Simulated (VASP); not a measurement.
Cr:

```xyz
1
Lattice="-1.4420 1.4420 1.4420 1.4420 -1.4420 1.4420 1.4420 1.4420 -1.4420" Properties=species:S:1:pos:R:3 pbc="T T T"
Cr    0.0000    0.0000    0.0000
```

```yaml
Program: VASP 6.6.1
Task: relaxation of cell and atoms
Functional: LDA
Potentials_or_basis: VASP PAW LDA potentials, release 64 (Cr_pv)
Cutoff: 600 eV
k_mesh: 10 × 10 × 10
Occupations: gaussian, width 0.1 eV
Spin: no spin polarisation
```

At the start: pressure -24.3 GPa; volume 11.99 Å³/atom.

**Question.** Where does the relaxation end?

**Answer.** Over 4 steps the energy falls by 94.3 meV/atom and the volume is 10.87 Å³/atom (-9.4 %); space group Im-3m (No. 229, to 0.05 Å).

Step by step:
```csv
step,energy change (eV),largest force (eV/Å),pressure (GPa),volume (Å³)
1,0.0000,0.0000,-24.26,11.99
2,0.2597,0.0000,75.14,9.11
3,-0.0940,0.0000,-1.71,10.92
4,-0.0943,0.0000,-0.29,10.87
```

Final structure:
```xyz
1
Lattice="-1.3953 1.3953 1.3953 1.3953 -1.3953 1.3953 1.3953 1.3953 -1.3953" Properties=species:S:1:pos:R:3 pbc="T T T"
Cr    2.7906    0.0000    0.0000
```

Caveat: the run has no spin polarisation.

The LDA cell relaxation behind this took 13 s of wall time on one MPI rank of Intel Xeon Platinum 8259CL (Skylake/Cascade Lake). The command was `mpirun -np 1 vasp_std > vasp.out`. The host was shared, so the time is rough.
